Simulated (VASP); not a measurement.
Wanted: the native input for a VASP 6.6.1 run.

- Task: single point
- Functional: PBEsol
- Potentials or basis: VASP PAW PBE potentials, release 64 (B, N)
- Cutoff: 520 eV
- k mesh: 6 × 6 × 10
- Occupations: gaussian, width 0.05 eV
- Spin: no spin polarisation
- Dipole correction: no
- Further INCAR settings: ALGO = Normal; EDIFF = 1e-06; NBANDS = 26

The structure of BN lies in POSCAR:

```
BN
1.0
    4.2993000000      0.0000000000      0.0000000000
    0.0000000000      4.2993000000      0.0000000000
    0.0000000000      0.0000000000      2.4619000000
B N
4 4
Direct
    0.1741337327      0.8258662673      0.5000000000
    0.3258662673      0.3258662673      0.0000000000
    0.6741337327      0.6741337327      0.0000000000
    0.8258662673      0.1741337327      0.5000000000
    0.8123909516      0.8123909516      0.5000000000
    0.3123909516      0.6876090484      0.0000000000
    0.6876090484      0.3123909516      0.0000000000
    0.1876090484      0.1876090484      0.5000000000
```

These files were run (other wordings do the same):

INCAR

```
PREC = Accurate ; ENCUT = 520
EDIFF = 1E-6 ; ISMEAR = 0
SIGMA = 0.05 ; LREAL = F
LASPH = T ; NELM = 60
ALGO = Normal ; ISIF = 2
LWAVE = F ; LCHARG = T
GGA = PS ; LELF = T
LVHAR = T ; NBANDS = 26
```

KPOINTS

```
Automatic mesh
0
Gamma
  6 6 10
```

Potentials or basis: VASP PAW PBE potentials, release 64 (B, N).

Command:

```console
$ cat potpaw_PBE.64/B/POTCAR potpaw_PBE.64/N/POTCAR > POTCAR
$ mpirun -np 1 vasp_std > vasp.out
```

Results of the run:

```json
{
 "Pressure": "33.2 GPa",
 "Largest force": "0.117 eV/Å",
 "Band gap on the k mesh": "4.52 eV (least direct gap 5.75 eV)"
}
```

Caveat: the stress differs along the axes, from 29 to 41 GPa; the PAW data sets were made with another functional, which shifts forces and pressure a little.

Run time: 55 s on 1 thread of Intel(R) Xeon(R) Platinum 8375C CPU @ 2.90GHz (Ice Lake), on a shared host, peak memory 0.17 GiB.
